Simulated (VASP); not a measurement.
Ta3H, 4 atoms in the cell. Symmetry: Pm-3m, No. 221, cubic system. Conventional cell: a = 4.000 Å, b = 4.000 Å, c = 4.000 Å, α = 90.00°, β = 90.00°, γ = 90.00°. Ta (site symmetry 4/mmm) has 8 Ta at 2.83 Å and 4 H at 2.83 Å within 3.7 Å. H (site symmetry m-3m) has 12 Ta at 2.83 Å within 3.7 Å. The cell was generated, and may not be a known phase.

```yaml
Program: VASP 6.6.1
Task: single point
Functional: PBE
Potentials_or_basis: VASP PAW PBE potentials, release 64 (Ta_pv, H)
Cutoff: 500 eV
k_mesh: 4 × 4 × 4
Occupations: gaussian, width 0.1 eV
Spin: no spin polarisation
Dipole_correction: no
Further_INCAR_settings: ALGO = Normal; EDIFF = 1e-06; NBANDS = 25
```

Potentials or basis: VASP PAW PBE potentials, release 64 (Ta_pv, H).

Run with:

```sh
$ cat potpaw_PBE.64/Ta_pv/POTCAR potpaw_PBE.64/H/POTCAR > POTCAR
$ mpirun -np 1 vasp_std > vasp.out
```

Hardware: 1 thread of Intel Xeon 8481C (shared host).

Q: Estimate the wall time of this run.

A: Run time: 22 s on 1 thread of Intel Xeon 8481C, on a shared host, peak memory 0.16 GiB. Counts: scf iterations 13, k points 10.
